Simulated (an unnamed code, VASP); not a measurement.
Two plane-wave programs on Cd

Contents of POSCAR:

```
Cd
1.0
   -1.9383923893      1.9383923893      1.5119460637
    1.9383923893     -1.9383923893      1.5119460637
    1.9383923893      1.9383923893     -1.5119460637
Cd
1
Direct
    0.0000000000      0.0000000000      0.0000000000
```

INCAR.step1

```
SYSTEM = Cd
PREC = Accurate
ENCUT = 520
ISMEAR = 0
SIGMA = 0.15
LREAL = .FALSE.
LASPH = .TRUE.
NELM = 60
NBANDS = 12
GGA = PE
ALGO = Normal
EDIFF = 1E-4
LWAVE = .TRUE.
LCHARG = .FALSE.
```

INCAR.step2

```
SYSTEM = Cd
PREC = Accurate
ENCUT = 520
EDIFF = 1E-6
ISMEAR = 0
SIGMA = 0.15
LREAL = .FALSE.
LASPH = .TRUE.
NELM = 60
ALGO = Normal
ISIF = 2
LWAVE = .FALSE.
LCHARG = .FALSE.
METAGGA = R2SCAN
LMIXTAU = .TRUE.
NBANDS = 12
ISTART = 1
```

File KPOINTS:

```
Automatic mesh
0
G
  20 20 20
  0 0 0
```

Input for the unnamed code:

```yaml
crystal:
  lattice:
    - [-1.9383923893, 1.9383923893, 1.5119460637]
    - [1.9383923893, -1.9383923893, 1.5119460637]
    - [1.9383923893, 1.9383923893, -1.5119460637]
  atoms:
    - { symbol: Cd, position: [0.0, 0.0, 0.0] }
basis:
  ecutwfc: 500
kpoints:
  mp_grid: { grid: [20, 20, 20] }
hamiltonian:
  xc: r2scan
scf:
  occupations: { method: gaussian, width: 0.15 }
output:
  forces: true
  stress: true
  eigenvalues: true
```

Alike in both runs: task single point; functional r2SCAN; k mesh 20 × 20 × 20; occupations gaussian, width 0.15 eV; no spin polarisation.

|  | VASP | unnamed code |
| --- | --- | --- |
| version | VASP 6.6.1 | unnamed code |
| potentials or method | VASP PAW PBE potentials, release 64 (Cd) | scalar-relativistic, plane waves, PAW |
| plane-wave cutoff (eV) | 520 | 500 |
| valence electrons in the cell | 12 | 20 |

|  | VASP | unnamed code | unnamed code less VASP |
| --- | --- | --- | --- |
| gap on the k mesh at the Fermi level (eV) | none | none | - |
| pressure (GPa) | -1.4 | -1.7 | -0.28 |
| traceless stress, the component that is largest in VASP (GPa) | -2.41 | -2.48 | -0.067 |

VASP's potentials were made for PBE, not for r2SCAN. A gap of «none» marks a metal or a gap that the smearing closes. VASP's potentials hold 12 valence electrons a cell and the unnamed code's 20, so a difference there can come from the potentials and not from the codes.
